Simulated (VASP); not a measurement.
# Cu (Fm-3m) in VASP: single point with PBE

Aim: the single point of Cu with PBE.

Program: VASP 6.6.1. These are calculated values, not measurements. Logs are shortened: lines on timing, memory, paths and dates and some standing lists are left out, and cuts for length are marked.

## Step 1: The cell of the first run

Symmetry: Fm-3m, No. 225, cubic system. Conventional cell: a = 3.629 Å, b = 3.629 Å, c = 3.629 Å, α = 90.00°, β = 90.00°, γ = 90.00°. Cu (site symmetry m-3m) has 12 Cu at 2.57 Å within 3.4 Å.

## Step 2: Single point, PBE

Input file INCAR:

```
ALGO = Normal ; EDIFF = 1E-6
ENCUT = 600 ; GGA = PE
GGA_COMPAT = F ; ISIF = 2
ISMEAR = 0 ; LASPH = T
LCHARG = T ; LELF = T
LREAL = F ; LVHAR = T
LWAVE = F ; NBANDS = 12
NELM = 120 ; PREC = Accurate
SIGMA = 0.1
```

Input file KPOINTS:

```
k-points
0
Gamma
  20 20 20
```

Input file POSCAR:

```
Cu
1.0
    0.0000000000      1.8144667889      1.8144667889
    1.8144667889      0.0000000000      1.8144667889
    1.8144667889      1.8144667889      0.0000000000
Cu
1
Direct
    0.0000000000      0.0000000000      0.0000000000
```

Potentials or basis: VASP PAW PBE potentials, release 64 (Cu).

The run is started by

```bash
cat potpaw_PBE.64/Cu/POTCAR > POTCAR
mpirun -np 1 vasp_std > vasp.out
```

OUTCAR:

```text
EDIFF = 1E-6
   ENCUT = 600
   GGA = PE
   ISIF = 2
   ISMEAR = 0
   LASPH = T
   LREAL = F
   NELM = 120
   PREC = Accurate

 ion  position               nearest neighbor table
   1  0.000  0.000  0.000-

  LATTYP: Found a face centered cubic cell.
 ALAT       =     3.6289335778

  Lattice vectors:

 A1 = (   0.0000000000,   1.8144667889,   1.8144667889)
 A2 = (   1.8144667889,   0.0000000000,   1.8144667889)
 A3 = (   1.8144667889,   1.8144667889,   0.0000000000)

Analysis of symmetry for initial positions (statically):
=====================================================================
 Subroutine PRICEL returns:
 Original cell was already a primitive cell.

 Routine SETGRP: Setting up the symmetry group for a
 face centered cubic supercell.

 Subroutine GETGRP returns: Found 48 space group operations
 (whereof 48 operations were pure point group operations)
 out of a pool of 48 trial point group operations.

The static configuration has the point symmetry O_h .

Analysis of symmetry for dynamics (positions and initial velocities):
=====================================================================
 Subroutine PRICEL returns:
 Original cell was already a primitive cell.

 Routine SETGRP: Setting up the symmetry group for a
 face centered cubic supercell.

 Subroutine GETGRP returns: Found 48 space group operations
 (whereof 48 operations were pure point group operations)
 out of a pool of 48 trial point group operations.

The dynamic configuration has the point symmetry O_h .

 Subroutine INISYM returns: Found 48 space group operations
 (whereof 48 operations are pure point group operations),
 and found     1 'primitive' translations

----------------------------------------------------------------------------------------

                                     Primitive cell

  volume of cell :      11.9475

  direct lattice vectors                    reciprocal lattice vectors
     0.000000000  1.814466789  1.814466789    -0.275563049  0.275563049  0.275563049
     1.814466789  0.000000000  1.814466789     0.275563049 -0.275563049  0.275563049
     1.814466789  1.814466789  0.000000000     0.275563049  0.275563049 -0.275563049

  length of vectors
     2.566043541  2.566043541  2.566043541     0.477289201  0.477289201  0.477289201

  position of ions in fractional coordinates (direct lattice)
     0.000000000  0.000000000  0.000000000

  ion indices of the primitive-cell ions
   primitive index   ion index
                 1           1

----------------------------------------------------------------------------------------

 KPOINTS: k-points

Automatic generation of k-mesh.
 Grid dimensions read from file:
 generate k-points for:   20   20   20

 Generating k-lattice:

  Cartesian coordinates                     Fractional coordinates (reciprocal lattice)
    -0.013778152  0.013778152  0.013778152     0.050000000  0.000000000  0.000000000
     0.013778152 -0.013778152  0.013778152     0.000000000  0.050000000  0.000000000
     0.013778152  0.013778152 -0.013778152     0.000000000  0.000000000  0.050000000

  Length of vectors
     0.023864460  0.023864460  0.023864460

  Shift w.r.t. Gamma in fractional coordinates (k-lattice)
     0.000000000  0.000000000  0.000000000

 Subroutine IBZKPT returns following result:
 ===========================================

 Found    256 irreducible k-points:

 Following reciprocal coordinates:
            Coordinates               Weight
  0.000000  0.000000  0.000000      1.000000
  0.050000  0.000000  0.000000      8.000000
  0.100000  0.000000  0.000000      8.000000
  0.150000  0.000000  0.000000      8.000000
  0.200000  0.000000  0.000000      8.000000
  0.250000  0.000000  0.000000      8.000000
[... 16 lines left out ...]
 -0.400000  0.050000  0.000000     24.000000
 -0.350000  0.050000  0.000000     24.000000
 [... further k-points ...]
   k-points           NKPTS =    256   k-points in BZ     NKDIM =    256   number of bands    NBANDS=     12
   number of dos      NEDOS =    301   number of ions     NIONS =      1
   total plane-waves  NPLWV =  13824
   dimension x,y,z NGX =    24 NGY =   24 NGZ =   24
   dimension x,y,z NGXF=    48 NGYF=   48 NGZF=   48
   ions per type =               1
   NGX,Y,Z   is equivalent  to a cutoff of  15.55, 15.55, 15.55 a.u.
   NGXF,Y,Z  is equivalent  to a cutoff of  31.10, 31.10, 31.10 a.u.
 SYSTEM =  unknown system
   PREC   = accura    normal or accurate (medium, high low for compatibility)
   ISTART =      0    job   : 0-new  1-cont  2-samecut
   ICHARG =      2    charge: 1-file 2-atom 10-const
   ISPIN  =      1    spin polarized calculation?
   LNONCOLLINEAR =      F non collinear calculations
   LSORBIT =      F    spin-orbit coupling
   LASPH  =      T    aspherical Exc in radial PAW
   ENCUT  =  600.0 eV  44.10 Ry    6.64 a.u.   5.13  5.13  5.13*2*pi/ulx,y,z
   NELM   =    120;   NELMIN=  2; NELMDL= -5     # of ELM steps
   EDIFF  = 0.1E-05   stopping-criterion for ELM
   LREAL  =      F    real-space projection
   EDIFFG = 0.1E-04   stopping-criterion for IOM
   NSW    =      0    number of steps for IOM
   IBRION =     -1    ionic relax: 0-MD 1-quasi-New 2-CG
   NFREE  =      0    steps in history (QN), initial steepest desc. (CG)
   ISIF   =      2    stress and relaxation
   ISYM   =      2    0-nonsym 1-usesym 2-fastsym
   POTIM  = 0.5000    time-step for ionic-motion
   TEBEG  =    0.0;   TEEND  =   0.0 temperature during run
   PSTRESS=    0.0 pullay stress
   NELECT =      11.0000    total number of electrons
   NUPDOWN=      -1.0000    fix difference up-down
   EMIN   =  10.00;   EMAX   =-10.00  energy-range for DOS
   EFERMI =   0.00;   METHOD = LEGACY
   ISMEAR =     0;   SIGMA  =   0.10  broadening in eV -4-tet -1-fermi 0-gaus
   EFERMI_NEDOS =   21; number of points for ismear=-14 and -15
   IALGO  =     38    algorithm
   IMIX   =      4    mixing-type and parameters
     AMIX     =   0.40;   BMIX     =  1.00
     AMIX_MAG =   1.60;   BMIX_MAG =  1.00
  volume/ion in A,a.u.               =      11.95        80.63
  Fermi-wavevector in a.u.,A,eV,Ry     =   1.592624  3.009624 34.510532  2.536453
  Thomas-Fermi vector in A             =   2.690981
   LORBIT       =      0    0 simple, 1 ext, 2 COOP (PROOUT), +10 PAW based schemes
   GGA     = PE    functional components
   LHFCALC =     F    Hartree Fock is set to
   AEXX    =    0.0000 exact exchange contribution
   IVDW    =     0    specifies the selected vdW correction
   LEPSILON=     F    determine dielectric tensor
   LRPA    =     F    only Hartree local field effects (RPA)
 non-spin polarized calculation
 Gauss-broadening in eV      SIGMA  =   0.10
  energy-cutoff  :      600.00
  volume of cell :       11.95
 maximum number of plane-waves:       415
 NGX is ok and might be reduce to    24

 number of electron      10.9999998 magnetization

 Free energy of the ion-electron system (eV)
  ---------------------------------------------------
  ext. energy  EPLUGINS =         0.00000000
  ---------------------------------------------------
  free energy    TOTEN  =        -3.72940301 eV

  energy without entropy =       -3.72807059  energy(sigma->0) =       -3.72873680

 E-fermi :   7.4168     XC(G=0): -12.6589

 val. band max:        7.3982450869   @ k =   0.5000   0.2500   0.1000
 cond. band min:       7.4640542254   @ k =   0.5000   0.3500   0.1500
 fundamental gap:      0.0658091385
 Fermi energy:         7.4167939188

 k-point     1 :       0.0000    0.0000    0.0000
  band No.  band energies     occupation
      1      -1.8203      2.00000
      2       4.4529      2.00000
      3       4.4529      2.00000
      4       4.4529      2.00000
      5       5.2604      2.00000
      6       5.2604      2.00000
      7      29.9446      0.00000
      8      32.4999      0.00000
      9      32.4999      0.00000
     10      32.4999      0.00000
     11      34.9831      0.00000
     12      34.9831      0.00000

 k-point     2 :       0.0500    0.0000    0.0000
  band No.  band energies     occupation
      1      -1.7299      2.00000
      2       4.4338      2.00000
      3       4.4701      2.00000
      4       4.4701      2.00000
      5       5.2535      2.00000
      6       5.2535      2.00000
      7      29.4381      0.00000
      8      31.2875      0.00000
      9      32.1945      0.00000
     10      32.1945      0.00000
     11      35.4183      0.00000
     12      35.4183      0.00000

 k-point     3 :       0.1000    0.0000    0.0000
  band No.  band energies     occupation
      1      -1.4609      2.00000
      2       4.3809      2.00000
      3       4.5160      2.00000
      4       4.5160      2.00000
      5       5.2381      2.00000
      6       5.2381      2.00000
      7      27.3937      0.00000
      8      30.6628      0.00000
      9      31.6034      0.00000
     10      31.6034      0.00000
     11      36.3693      0.00000
     12      36.3693      0.00000

 k-point     4 :       0.1500    0.0000    0.0000
  band No.  band energies     occupation
      1      -1.0214      2.00000
      2       4.3073      2.00000
      3       4.5727      2.00000
      4       4.5727      2.00000
      5       5.2311      2.00000
      6       5.2311      2.00000
      7      24.8320      0.00000
      8      30.4346      0.00000
      9      31.0124      0.00000
     10      31.0124      0.00000
     11      36.8512      0.00000
     12      37.2970      0.00000

 k-point     5 :       0.2000    0.0000    0.0000
  band No.  band energies     occupation
      1      -0.4279      2.00000
      2       4.2362      2.00000
      3       4.6102      2.00000
      4       4.6103      2.00000
      5       5.2597      2.00000
      6       5.2597      2.00000
      7      22.2671      0.00000
      8      30.1660      0.00000
      9      30.5006      0.00000
     10      30.5006      0.00000
     11      36.8163      0.00000
     12      36.9165      0.00000
[... 228 lines left out ...]
      1       2.4760      2.00000
      2       4.3900      2.00000
      3       4.4507      2.00000
      4       5.4853      2.00000
      5       5.8206      2.00000
      6       6.8232      2.00000
      7      11.2465      0.00000
      8      27.6708      0.00000
      9      28.5904      0.00000
     10      28.8109      0.00000
     11      33.1965      0.00000
     12      33.4224      0.00000

 k-point    22 :      -0.4500    0.0500    0.0000
  band No.  band energies     occupation
      1       2.4592      2.00000
      2       4.3978      2.00000
      3       4.4511      2.00000
      4       5.4685      2.00000
      5       5.7845      2.00000
      6       6.6965      2.00000
      7      11.4820      0.00000
      8      27.3716      0.00000
      9      28.8484      0.00000
     10      29.0757      0.00000
     11      32.8270      0.00000
     12      33.6643      0.00000

 k-point    23 :      -0.4000    0.0500    0.0000
  band No.  band energies     occupation
      1       2.3192      2.00000
      2       4.4294      2.00000
      3       4.4748      2.00000
      4       5.1731      2.00000
      5       5.6972      2.00000
      6       6.1642      2.00000
      7      12.8150      0.00000
      8      27.1705      0.00000
      9      29.0958      0.00000
     10      29.7060      0.00000
     11      32.6574      0.00000
     12      34.0276      0.00000

 k-point    24 :      -0.3500    0.0500    0.0000
  band No.  band energies     occupation
      1       1.9700      2.00000
      2       4.4790      2.00000
      3       4.5180      2.00000
      4       4.6539      2.00000
      5       5.5706      2.00000
      6       5.8495      2.00000
      7      14.6567      0.00000
      8      27.1041      0.00000
      9      29.5006      0.00000
     10      30.4143      0.00000
     11      32.7440      0.00000
     12      34.4662      0.00000

 [... further k-points ...]

------------------------ aborting loop because EDIFF is reached ----------------------------------------

  FORCE on cell =-STRESS in cart. coord.  units (eV):
  Direction    XX          YY          ZZ          XY          YZ          ZX
  --------------------------------------------------------------------------------------
  -------------------------------------------------------------------------------------
  Total        0.0548119      0.0548119      0.0548119      0.0000000      0.0000000      0.0000000
  in kB        7.3503503      7.3503503      7.3503503      0.0000000      0.0000000      0.0000000
  external PRESSURE =       7.3503503 kB  Pullay stress =       0.0000000 kB

 VOLUME and BASIS-vectors are now :
 -----------------------------------------------------------------------------
  energy-cutoff  :      600.00
  volume of cell :       11.95
      direct lattice vectors                 reciprocal lattice vectors
     0.000000000  1.814466789  1.814466789    -0.275563049  0.275563049  0.275563049
     1.814466789  0.000000000  1.814466789     0.275563049 -0.275563049  0.275563049
     1.814466789  1.814466789  0.000000000     0.275563049  0.275563049 -0.275563049

 POSITION                                       TOTAL-FORCE (eV/Angst)
 -----------------------------------------------------------------------------------
      0.00000      0.00000      0.00000        -0.000000     -0.000000     -0.000000
 -----------------------------------------------------------------------------------
    total drift:                               -0.000000      0.000000     -0.000000

  FREE ENERGIE OF THE ION-ELECTRON SYSTEM (eV)
  ---------------------------------------------------
  free  energy   TOTEN  =        -3.7294030078 eV

  energy  without entropy=       -3.7280705891  energy(sigma->0) =       -3.72873680
```

Run time: 31 s. Hardware: 1 thread of Intel Xeon 8481C, shared host; peak memory 0.17 GiB.

Results:

```yaml
Free_energy: -3.7294 eV
Pressure: 0.7 GPa
Band_gap_on_the_k_mesh: zero (an odd number of electrons rules out a gap without spin polarisation)
```

Levels at points of the mesh, in eV from the Fermi level:
| k point | band 4 | band 5 | band 6 | band 7 | band 8 | band 9 |
| --- | --- | --- | --- | --- | --- | --- |
| (0.00, 0.00, 0.00) | -2.96 | -2.16 | -2.16 | 22.53 | 25.08 | 25.08 |
| (0.50, 0.00, 0.00) | -1.60 | -1.60 | -0.94 | 3.73 | 21.03 | 21.92 |
| (0.50, 0.50, 0.00) | -1.46 | -1.46 | 1.53 | 7.06 | 13.02 | 13.02 |

The gap in the log of VASP goes by the Fermi energy; the results here count the filled bands.